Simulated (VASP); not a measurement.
Here is a VASP 6.6.1 calculation.

Contents of INCAR:

```
PREC = Accurate ; ENCUT = 600
EDIFF = 1E-6 ; ISMEAR = 0
SIGMA = 0.1 ; LREAL = F
LASPH = T ; NELM = 100
ALGO = Fast ; ISIF = 3
LWAVE = F ; LCHARG = F
GGA = PE ; IBRION = 2
NSW = 100 ; EDIFFG = -0.01
```

The input KPOINTS:

```
Automatic mesh
0
Gamma
  12 12 10
```

File POSCAR:

```
CdH
1.0
    3.6421847098      0.0000000000      0.0000000000
   -1.8210923549      3.1542244839      0.0000000000
    0.0000000000      0.0000000000      4.7103661449
Cd H
2 2
Direct
    0.3333333333      0.6666666667      0.7500000000
    0.6666666667      0.3333333333      0.2500000000
    0.0000000000      0.0000000000      0.0000000000
    0.0000000000      0.0000000000      0.5000000000
```

Potentials or basis: VASP PAW PBE potentials, release 64 (Cd, H).

Command:

```sh
$ cat potpaw_PBE.64/Cd/POTCAR potpaw_PBE.64/H/POTCAR > POTCAR
$ mpirun -np 1 vasp_std > vasp.out
```

**Question.** Predict the relaxed cell.

**Answer.** a = 3.640 Å, b = 3.640 Å, c = 4.723 Å, α = 90.00°, β = 90.00°, γ = 120.00°.

**Question.** Predict the relaxed volume.

**Answer.** 13.55 Å³/atom.

**Question.** Estimate the band gap on the k mesh.

**Answer.** Zero (bands 13 and 14 overlap by 5.53 eV).

**Question.** Predict the space group after relaxing (to 0.1 Å).

**Answer.** P6_3/mmc (No. 194).

The path:
```csv
step,energy change (eV),largest force (eV/Å),pressure (GPa),volume (Å³)
1,0.0000,0.0000,0.09,54.11
2,-0.0002,0.0000,0.02,54.17
3,-0.0003,0.0000,0.01,54.20
```

Run time: the PBE cell relaxation behind this (4 atoms in its input) took 5.5 min of wall time on one MPI rank of virtual AMD Turin. The host was shared with other jobs, which can slow a run.
